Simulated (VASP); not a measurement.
## GaCuSe2: single point with PBEsol

The system is GaCuSe2.

```
Ga Cu Se
1.0
    -2.80413    2.80413    5.54928
     2.80413   -2.80413    5.54928
     2.80413    2.80413   -5.54928
Ga Cu Se
2 2 4
Cartesian
  0.0235 0.0180 5.5321
  2.8157 0.1055 2.8081
  0.0001 -0.0159 -0.1629
  0.0706 2.9086 2.8330
  1.3290 1.4103 1.5484
  1.4414 4.2287 -1.3433
  1.4584 1.4273 6.8247
  1.3378 -1.5571 4.2988
```

```json
{"Program": "VASP 6.6.1", "Task": "single point", "Functional": "PBEsol", "Potentials or basis": "VASP PAW PBE potentials, release 64 (Ga_d, Cu, Se)", "Cutoff": "520 eV", "k mesh": "4 × 4 × 4", "Occupations": "fermi-dirac, width 0.112 eV", "Spin": "no spin polarisation"}
```

| Quantity | Value |
| --- | --- |
| Pressure | 0.6 GPa |
| Largest force | 1.844 eV/Å |
| Band gap on the k mesh | 0.17 eV |

Forces in eV/Å, atoms in the order of the input:
```
Ga  -0.279 -0.586  0.760
Ga   0.026 -1.262  0.095
Cu   0.599 -0.166  1.003
Cu  -0.769 -0.200 -0.468
Se  -0.067  0.249 -1.244
Se   0.101  0.293 -0.442
Se  -0.058  0.110  1.168
Se   0.447  1.562 -0.873
```

Stress tensor (GPa, compression positive):
```
 0.84 -1.48  2.17
-1.48  0.45  0.46
 2.17  0.46  0.51
```

Levels at points of the mesh, in eV from the valence-band top:
| k point | band 32 | band 33 | band 34 | band 35 | band 36 | band 37 | band 38 | band 39 | band 40 | band 41 |
| --- | --- | --- | --- | --- | --- | --- | --- | --- | --- | --- |
| (0.00, 0.00, 0.00) | -1.83 | -1.70 | -0.15 | -0.06 | 0.00 | 0.17 | 1.76 | 1.97 | 3.71 | 4.05 |
| (0.50, 0.00, 0.00) | -1.66 | -1.34 | -1.30 | -1.23 | -0.49 | 1.89 | 2.49 | 3.16 | 3.62 | 3.97 |
| (0.00, 0.50, 0.00) | -1.63 | -1.36 | -1.33 | -1.06 | -0.61 | 1.90 | 2.54 | 3.04 | 3.74 | 3.91 |
| (0.00, 0.50, 0.50) | -1.63 | -1.47 | -1.23 | -1.16 | -0.55 | 2.02 | 2.27 | 3.13 | 3.90 | 4.06 |
| (0.50, 0.00, 0.50) | -1.59 | -1.52 | -1.29 | -0.99 | -0.65 | 2.03 | 2.46 | 3.16 | 4.02 | 4.09 |
| (0.50, 0.50, 0.00) | -1.19 | -1.02 | -0.87 | -0.49 | -0.41 | 0.78 | 1.07 | 3.18 | 3.39 | 4.43 |
| (0.00, 0.00, 0.50) | -1.38 | -0.96 | -0.83 | -0.62 | -0.45 | 0.99 | 1.14 | 3.07 | 3.35 | 4.33 |
| (0.50, 0.50, 0.50) | -1.47 | -1.34 | -1.20 | -1.05 | -0.91 | 1.38 | 1.58 | 1.80 | 2.04 | 2.69 |

It took 4.2 min on 1 thread of Intel(R) Xeon(R) 6975P-C (Granite Rapids), on a shared host, peak memory 0.56 GiB.

Caveat: the atoms stand as in a frame of molecular dynamics; semilocal functionals underestimate gaps, and a narrow one can read as zero; the PAW data sets were made with another functional, which shifts forces and pressure a little.
